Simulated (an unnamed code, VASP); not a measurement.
GaN: VASP beside the unnamed code

File INCAR:

```
SYSTEM = GaN
PREC = Accurate
ENCUT = 520
EDIFF = 1E-6
ISMEAR = 0
SIGMA = 0.05
LREAL = .FALSE.
LASPH = .TRUE.
NELM = 100
ALGO = Normal
ISIF = 2
LWAVE = .FALSE.
LCHARG = .TRUE.
GGA = PE
LELF = .TRUE.
LVHAR = .TRUE.
NBANDS = 16
```

KPOINTS

```
regular mesh
0
G
  10 10 10
  0 0 0
```

The input POSCAR:

```
GaN
1.0
    0.0000000000      2.2535006075      2.2535006075
    2.2535006075      0.0000000000      2.2535006075
    2.2535006075      2.2535006075      0.0000000000
Ga N
1 1
Direct
   -0.0665631061     -0.0665631061      0.0194958824
    0.7500000000      0.7500000000      0.7500000000
```

Input for the unnamed code:

```yaml
crystal:
  lattice:
    - [0.0, 2.2535006075, 2.2535006075]
    - [2.2535006075, 0.0, 2.2535006075]
    - [2.2535006075, 2.2535006075, 0.0]
  atoms:
    - { symbol: Ga, position: [-0.0665631061, -0.0665631061, 0.0194958824] }
    - { symbol: "N", position: [0.75, 0.75, 0.75] }
basis:
  ecutwfc: 420
kpoints:
  mp_grid: { grid: [10, 10, 10] }
hamiltonian:
  xc: pbe
scf:
  occupations: { method: gaussian, width: 0.05 }
output:
  forces: true
  stress: true
  eigenvalues: true
```

Alike in both runs: task single point; functional PBE; k mesh 10 × 10 × 10; occupations gaussian, width 0.05 eV; no spin polarisation.

|  | VASP | unnamed code |
| --- | --- | --- |
| version | VASP 6.6.1 | unnamed code |
| potentials or method | VASP PAW PBE potentials, release 64 (Ga_d, N), cutoff 520 eV | scalar-relativistic, plane waves, PAW |
| valence electrons in the cell | 18 | 18 |

|  | VASP | unnamed code | unnamed code less VASP |
| --- | --- | --- | --- |
| gap on the k mesh at the Fermi level (eV) | 1.46 | 1.46 | 0.000 |
| least direct gap on the mesh (eV) | 1.46 | 1.46 | 0.000 |
| pressure (GPa) | 19.4 | 19.9 | +0.48 |
| traceless stress, the component that is largest in VASP (GPa) | 25.13 | 25.90 | +0.777 |
| rms of the force components (eV/Å) | 3.974 | 4.068 | +0.0934 |

Atom by atom the forces differ by 0.094 eV/Å (rms over components).

Time and hardware:

|  | VASP | unnamed code |
| --- | --- | --- |
| wall time | not given | 10 s |
| run on | 1 core | 1 thread |
| processor | Intel Xeon 8259CL | Intel Xeon Platinum 8375C (Ice Lake) |
| launch command | `mpirun -np 1 vasp_std > vasp.out` | `dft run input.yaml --threads 1 --pin off --max-ram 2560MiB --backend cpu --events-out ev --progress --plain --runs-dir out` |

Each time is that of a single run on a shared host, so it is rough. A run may also have computed things that aren't shown. The unnamed code was a development build.
